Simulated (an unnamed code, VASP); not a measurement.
# Two plane-wave programs on Al3Ru2

```
Al Ru
1.0
     6.45373    0.00000    0.00000
    -3.22686    5.58909    0.00000
     0.00000    0.00000    4.45641
Al Ru
6 4
Direct
  0.41083 0.08605 0.25000
  0.32478 0.41083 0.75000
  0.91395 0.32478 0.25000
  0.58917 0.91395 0.75000
  0.67522 0.58917 0.25000
  0.08605 0.67522 0.75000
  0.00000 0.00000 0.00000
  0.00000 0.00000 0.50000
  0.33333 0.66667 0.25000
  0.66667 0.33333 0.75000
```

Change from the starting cell: species swapped into the Er3Ru2 type (P6_3/m, No. 176).

Alike in both runs: functional PBE; k mesh 3 × 3 × 6; occupations gaussian, width 0.1 eV; no spin polarisation.

The unnamed code relaxed the structure, and its values are those at the end. VASP's run is a single point on that final structure, the one shown.

```csv
,VASP,unnamed code
version,VASP 6.6.1,unnamed code
potentials or method,"VASP PAW PBE potentials, release 64 (Al, Ru_sv), cutoff 560 eV","scalar-relativistic, plane waves, PAW"
valence electrons in the cell,82,82
```

VASP gave:

| Property | Result |
| --- | --- |
| gap on the k mesh at the Fermi level (eV) | none |
| pressure (GPa) | -0.3 |

**Question.** Estimate the unnamed code's values.

**Answer.** gap on the k mesh at the Fermi level (eV): none; pressure (GPa): -0.1.

A gap of «none» marks a metal or a gap that the smearing closes. With one functional, cell and mesh, what is left measures potentials, basis and numerics.

The k mesh is coarse, so the values compare programs but aren't converged.

Run times:

- unnamed code: 143 s of wall time on 1 thread of an Intel Xeon at 2.5 GHz (Skylake/Cascade Lake), started by `dft run input.yaml --threads 1 --pin off --max-ram 2560MiB --backend cpu --events-out ev --progress --plain --runs-dir out`.

Each time is that of a single run on a shared host, so it is rough. The unnamed code's time covers its whole relaxation, of 12 steps. The unnamed code was a development build.
